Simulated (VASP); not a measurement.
A run of VASP 6.6.1 is set up as follows.

The input INCAR:

```
ALGO     = Normal         # electronic algorithm
EDIFF    = 1E-6           # SCF threshold, eV
ENCUT    = 650            # plane-wave cutoff, eV
GGA      = PE             # functional
GGA_COMPAT= F            
ISIF     = 2              # what is computed and relaxed
ISMEAR   = -1             # smearing method
IVDW     = 12             # dispersion correction
LASPH    = T              # aspherical terms in the spheres
LCHARG   = F              # write CHGCAR
LREAL    = F              # projectors in reciprocal space
LWAVE    = F              # write WAVECAR
NBANDS   = 56             # bands
NELM     = 120            # most SCF steps
PREC     = Accurate       # precision mode
SIGMA    = 0.05           # smearing width, eV
```

KPOINTS

```
k-points
0
Gamma
  1 1 1
```

File POSCAR:

```
LiH16ClO8
1.0
    6.7715480000      0.4482000000     -0.2297050000
    0.4482000000      6.8059590000      0.0898010000
   -0.2297050000      0.0898010000      6.5864210000
O H Li Cl
8 16 1 1
Direct
    0.8268695552      1.0152337229      0.3113325230
   -0.0020006209      0.1298790231      0.9036132341
    0.4375580933      0.0638284107     -0.1016367726
    0.8072666835      0.6732906195      0.0244398320
    0.5687676692      0.2455195731      0.5332032183
    0.4343660517      0.7998370302      0.3113450976
    0.3512772224      0.5806672135      0.8447600963
    0.8543408206      0.4781295582      0.6865655636
    0.8218854793      0.8856459776      0.2367536648
    0.8971625014      1.0986702237      0.2181186152
   -0.0325279168      0.2161979042      0.7733203491
   -0.0680207461      0.0096209591      0.8820285437
    0.4830108133      0.1315906434     -0.2258991602
    0.2883239019      0.1117455900     -0.1076009906
    0.9032957206      0.5747569152      0.1132599628
    0.8509227419      0.6277340761     -0.1048535979
    0.4484127020      0.3106741823      0.4474970227
    0.6529985929      0.1485459692      0.4457439731
    0.3322451121      0.7140344377      0.3262617675
    0.3835397135      0.9126218325      0.3878656765
    0.3039871224      0.5160214090      0.9636019506
    0.3730492264      0.4997731661      0.7323265765
    0.9252201279      0.4895223035      0.5684525932
    0.7324777318      0.4160612673      0.6281394827
    0.5026596541      0.7926385009      0.9971247975
    0.1540649615      0.4775400531      0.3299524761
```

Potentials or basis: VASP PAW PBE potentials, release 64 (O, H, Li_sv, Cl).

The run is started by

```sh
$ cat potpaw_PBE.64/O/POTCAR potpaw_PBE.64/H/POTCAR potpaw_PBE.64/Li_sv/POTCAR potpaw_PBE.64/Cl/POTCAR > POTCAR
$ mpirun -np 1 vasp_gam > vasp.out
```

(1) Predict the dispersion energy per atom.

(2) What does it give for the largest force?

(3) Estimate the pressure.

Answers

(1) -0.039 eV.

(2) 2.663 eV/Å.

(3) -2.6 GPa.

Caveat: the k points lie up to 0.96 Å⁻¹ apart, too coarse for converged energies, forces and pressures; the atoms stand as in a frame of molecular dynamics.

Timing: the PBE+D3(BJ) single point behind this (26 atoms in its input) took 34 s of wall time on one MPI rank of Intel Xeon 8481C. The host was shared with other jobs, which can slow a run.
